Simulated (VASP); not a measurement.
Set up this calculation in VASP 6.6.1, as the native input.

```yaml
Task: single point
Functional: PBEsol
Dispersion: D4
Potentials_or_basis: VASP PAW PBE potentials, release 64 (S, W_sv)
Cutoff: 400 eV
k_mesh: 12 × 12 × 1
Occupations: gaussian, width 0.04 eV
Spin: no spin polarisation
Dipole_correction: yes
Further_INCAR_settings: ALGO = Normal; EDIFF = 1e-06; NBANDS = 20; NELMDL = -8
```

The structure of WS2 (m.b) lies in POSCAR:

```
WS2
1.0
    3.1279545339      0.0000000000      0.0000000000
   -1.5639772670      2.7088880883      0.0000000000
    0.0000000000      0.0000000000     24.4600000000
S W
2 1
Direct
    0.3333333333      0.6666666667      0.5578250306
    0.3333333333      0.6666666667      0.6862956853
    0.6666666667      0.3333333333      0.6220707620
```

The input as run:

INCAR

```
  PREC = Accurate
  ENCUT = 400
  EDIFF = 1E-6
  ISMEAR = 0
  SIGMA = 0.04
  LREAL = F
  LASPH = T
  NELM = 120
  ALGO = Normal
  ISIF = 2
  LWAVE = F
  LCHARG = F
  LDIPOL = T
  IDIPOL = 3
  DIPOL = 0.5 0.5 0.622
  GGA = PS
  IVDW = 13
  NBANDS = 20
  GGA_COMPAT = F
  NELMDL = -8
```

KPOINTS

```
regular mesh
0
Gamma
  12 12 1
```

Potentials or basis: VASP PAW PBE potentials, release 64 (S, W_sv).

The run is started by

```console
$ cat potpaw_PBE.64/S/POTCAR potpaw_PBE.64/W_sv/POTCAR > POTCAR
$ mpirun -np 1 vasp_std > vasp.out
```

It gave:

* Largest force: 0.027 eV/Å
* Band gap on the k mesh: 2.00 eV, indirect (least direct gap 2.02 eV)
* Dispersion energy per atom: -0.175 eV

Caveat: the PAW data sets were made with another functional, which shifts forces and pressure a little; spin-orbit coupling is left out, which moves the levels of the heavy elements.

It took 76 s on 1 thread of Intel(R) Xeon(R) Platinum 8488C (Sapphire Rapids), on a shared host, peak memory 0.25 GiB.
